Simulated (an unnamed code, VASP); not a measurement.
NbP in VASP and in the unnamed code

```
CELL_PARAMETERS angstrom
-1.65569 1.65569 5.66472
1.65569 -1.65569 5.66472
1.65569 1.65569 -5.66472
ATOMIC_POSITIONS crystal
Nb 0.74997 0.74997 0.00000
Nb 0.49997 0.99997 0.50000
P 0.33266 0.33266 0.00000
P 0.08266 0.58266 0.50000
```

Alike in both runs: task single point; functional PBE; k mesh 8 × 8 × 8; occupations fermi-dirac, width 0.02 eV; no spin polarisation.

|  | VASP | unnamed code |
| --- | --- | --- |
| version | VASP 6.6.1 | unnamed code |
| potentials or method | VASP PAW PBE potentials, release 64 (Nb_sv, P) | plane waves, PAW |
| plane-wave cutoff (eV) | 520 | 420 |
| valence electrons in the cell | 36 | 36 |

|  | VASP | unnamed code | unnamed code less VASP |
| --- | --- | --- | --- |
| pressure (GPa) | 5.8 | 6.2 | +0.44 |
| traceless stress, the component that is largest in VASP (GPa) | -0.52 | -0.54 | -0.026 |
| rms of the force components (eV/Å) | 0.012 | 0.013 | +0.0008 |

Atom by atom the forces differ by 0.001 eV/Å (rms over components).

Run times:

- unnamed code: 8.2 s of wall time on 2 threads of an Intel Xeon at 2.5 GHz (Skylake/Cascade Lake), started by `dft run input.yaml --threads 2 --pin off --max-ram 3686MiB --backend cpu --events-out ev --progress --plain --runs-dir out`.

Each time is that of a single run on a shared host, so it is rough. A time includes anything else that the run computed. The unnamed code was a development build. These times show the scale of the cost.
